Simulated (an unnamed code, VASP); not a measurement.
**Two plane-wave programs on ZrS**

File INCAR:

```
SYSTEM = ZrS
ALGO = Fast ; EDIFF = 1E-7
ENCUT = 520 ; GGA = PS
ISIF = 2 ; ISMEAR = 0
LASPH = .TRUE. ; LCHARG = .FALSE.
LREAL = .FALSE. ; LWAVE = .FALSE.
NBANDS = 16 ; NELM = 60
PREC = Accurate ; SIGMA = 0.15
```

File KPOINTS:

```
k-points
0
G
  16 16 16
  0 0 0
```

The input POSCAR:

```
ZrS
1.0
    0.0000000000      2.6053125000      2.6250000000
    2.6446875000      0.0000000000      2.6250000000
    2.6446875000      2.6053125000      0.0000000000
Zr S
1 1
Direct
    0.0000000000      0.0000000000      0.0000000000
    0.5000000000      0.5000000000      0.5000000000
```

Input for the unnamed code:

```yaml
crystal:
  lattice:
    - [0.0, 2.6053125, 2.625]
    - [2.6446875, 0.0, 2.625]
    - [2.6446875, 2.6053125, 0.0]
  atoms:
    - { symbol: Zr, position: [0.0, 0.0, 0.0] }
    - { symbol: S, position: [0.5, 0.5, 0.5] }
basis:
  ecutwfc: 420
kpoints:
  mp_grid: { grid: [16, 16, 16] }
hamiltonian:
  xc: pbesol
scf:
  occupations: { method: gaussian, width: 0.15 }
output:
  forces: true
  stress: true
  eigenvalues: true
  write_density: true
  write_potential: true
  elf: true
  volumetric_format: npy
```

Change from the starting cell: strain +0.0075 x Voigt [1, -1, 0, 0, 0, 0], atoms carried along.

Alike in both runs: task single point; functional PBEsol; k mesh 16 × 16 × 16; occupations gaussian, width 0.15 eV; no spin polarisation.

```csv
,VASP,unnamed code
version,VASP 6.6.1,unnamed code
potentials or method,"VASP PAW PBE potentials, release 64 (Zr_sv, S)","scalar-relativistic, plane waves, PAW"
plane-wave cutoff (eV),520,420
valence electrons in the cell,18,18
```

VASP gave:

```
gap on the k mesh at the Fermi level (eV)                     : none
pressure (GPa)                                                : -6.2
traceless stress, the component that is largest in VASP (GPa) : 1.82
```

Q: Which values does the unnamed code return?

A: gap on the k mesh at the Fermi level (eV): none; pressure (GPa): -6.4; traceless stress, the component that is largest in VASP (GPa): 1.81.

VASP's potentials were made for PBE, not for PBEsol. A gap of «none» marks a metal or a gap that the smearing closes.

Cost of the runs:

- unnamed code: 32 s of wall time on 1 thread of an Arm Neoverse V1, started by `dft run input.yaml --threads 1 --pin off --max-ram 2560MiB --backend cpu --events-out ev --progress --plain --runs-dir out`.

Each time is that of a single run on a host shared with other jobs, which can slow it. A run may also have computed things that aren't shown. The unnamed code was a development build.
